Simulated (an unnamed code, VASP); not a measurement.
One calculation of Rb2Pt, two programs

```
Rb Pt
1.0
     5.38285   -0.00380   -0.01975
    -2.69418    4.66917    0.53304
    -0.05202    1.42867   11.33438
Rb Pt
4 2
Direct
  0.80805 0.61124 0.35245
  0.58777 0.18835 0.91768
  0.19196 0.38874 0.14760
  0.41224 0.81162 0.58227
  0.88841 0.78635 0.03268
  0.11157 0.21369 0.46732
```

Change from the starting cell: cell x2, atoms moved at random (sigma 0.15 Å) and cell strained at random (1.5 %), then relaxed without symmetry.

Alike in both runs: functional PBE; k mesh 3 × 3 × 1; occupations gaussian, width 0.1 eV; no spin polarisation.

The unnamed code relaxed the structure, and its values are those at the end. VASP's run is a single point on that final structure, the one shown.

```csv
,VASP,unnamed code
version,VASP 6.6.1,unnamed code
potentials or method,"VASP PAW PBE potentials, release 64 (Rb_sv, Pt), cutoff 520 eV","scalar-relativistic, plane waves, PAW"
valence electrons in the cell,56,72
```

|  | VASP | unnamed code | unnamed code less VASP |
| --- | --- | --- | --- |
| gap on the k mesh at the Fermi level (eV) | 0.96 | 0.96 | +0.008 |
| least direct gap on the mesh (eV) | 0.96 | 0.96 | +0.008 |
| pressure (GPa) | 0.0 | 0.0 | -0.02 |
| rms of the force components (eV/Å) | 0.004 | 0.004 | -0.0005 |

VASP's potentials hold 56 valence electrons a cell and the unnamed code's 72, so a difference there can come from the potentials and not from the codes.

The k mesh is coarse, so the values compare programs but aren't converged. Neither program's run includes spin-orbit coupling.

Time and hardware:

|  | unnamed code | VASP |
| --- | --- | --- |
| wall time | 139 s | not given |
| run on | 1 thread | 1 core |
| processor | Arm Neoverse V1 | Intel Xeon 8259CL |
| launch command | `dft run input.yaml --threads 1 --pin off --max-ram 2048MiB --backend cpu --events-out ev --progress --plain --runs-dir out` | `mpirun -np 1 vasp_std > vasp.out` |

Each run was timed once on a host shared with other jobs, which can slow it. The unnamed code's time covers its whole relaxation, of 18 steps. The unnamed code was a development build. These times show the scale of the cost.
